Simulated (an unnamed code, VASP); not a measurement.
# Two plane-wave programs on Ga2S

Contents of POSCAR:

```
Ga2S
1.0
    4.0584710000      0.0000000000      0.0000000000
   -2.0292360000      3.5147420000      0.0000000000
    0.0000000000      0.0000000000      4.0086390000
S Ga
1 2
Direct
    0.0000000000      0.0000000000      0.0000000000
    0.3333000000      0.6667000000      0.5000000000
    0.6666000000      0.3333000000      0.5000000000
```

The input INCAR.step1:

```
ALGO = Normal
EDIFF = 1E-5
ENCUT = 550
GGA = PE
GGA_COMPAT = F
ISMEAR = -1
LASPH = T
LCHARG = F
LREAL = F
LWAVE = T
NBANDS = 23
NELM = 120
PREC = Accurate
SIGMA = 0.1
```

INCAR.step2

```
ALGO = Normal
EDIFF = 1E-6
ENCUT = 550
GGA_COMPAT = F
ISIF = 2
ISMEAR = -1
ISTART = 1
LASPH = T
LCHARG = T
LELF = T
LMIXTAU = T
LREAL = F
LVHAR = T
LWAVE = F
METAGGA = R2SCAN
NBANDS = 23
NELM = 120
PREC = Accurate
SIGMA = 0.1
```

KPOINTS

```
k-points
0
Gamma
  10 10 8
```

Input for the unnamed code:

```yaml
crystal:
  lattice:
    - [4.058471, 0.0, 0.0]
    - [-2.029236, 3.514742, 0.0]
    - [0.0, 0.0, 4.008639]
  atoms:
    - { symbol: S, position: [0.0, 0.0, 0.0] }
    - { symbol: Ga, position: [0.3333, 0.6667, 0.5] }
    - { symbol: Ga, position: [0.6666, 0.3333, 0.5] }
  symmetry: { tolerance: 0.0003 }
kpoints:
  mp_grid: { grid: [10, 10, 8], shift: [0, 0, 0] }
  band_path:
    path:
      - [0.0, 0.0, 0.0]
      - [0.49999984, 2.1e-07, 0.0]
      - [0.33333323, 0.33333365, 0.0]
      - [0.0, 0.0, 0.0]
      - [0.0, 0.0, 0.5]
      - [0.49999984, 2.1e-07, 0.5]
      - [0.33333323, 0.33333365, 0.5]
      - [0.0, 0.0, 0.5]
      - [0.49999984, 2.1e-07, 0.5]
      - [0.49999984, 2.1e-07, 0.0]
      - [0.33333323, 0.33333365, 0.5]
    npoints: 6
magnetization:
  spin_polarized: false
scf:
  occupations: { method: fermi_dirac }
  lower_state_search: "off"
  max_iter: 200
hamiltonian:
  pseudopotentials: { kind: paw }
  xc: r2scan
basis:
  ecutwfc: 500
  fft_grid_basis: typed
output:
  forces: true
  stress: true
  eigenvalues: true
  bader: true
  populations: true
  elf: true
  write_potential: true
  volumetric_format: npy
  dos:
    e_range: [-12, 8]
    de: 0.05
    projected: { site_lists: { Ga: [Ga], S: [S] } }
checkpoint:
  read: saved_state
```

Alike in both runs: task single point; functional r2SCAN; k mesh 10 × 10 × 8; no spin polarisation.

```csv
,VASP,unnamed code
version,VASP 6.6.1,unnamed code
potentials or method,"VASP PAW PBE potentials, release 64 (S, Ga_d)",PAW plane waves
plane-wave cutoff (eV),550,500
occupations,"fermi-dirac, width 0.1 eV",fermi-dirac
valence electrons in the cell,32,32
```

|  | VASP | unnamed code | unnamed code less VASP |
| --- | --- | --- | --- |
| pressure (GPa) | 6.6 | 6.5 | -0.03 |
| traceless stress, the component that is largest in VASP (GPa) | -8.85 | -8.71 | +0.145 |

VASP's potentials were made for PBE, not for r2SCAN. The unnamed code's warnings: structure snapped to symmetry.
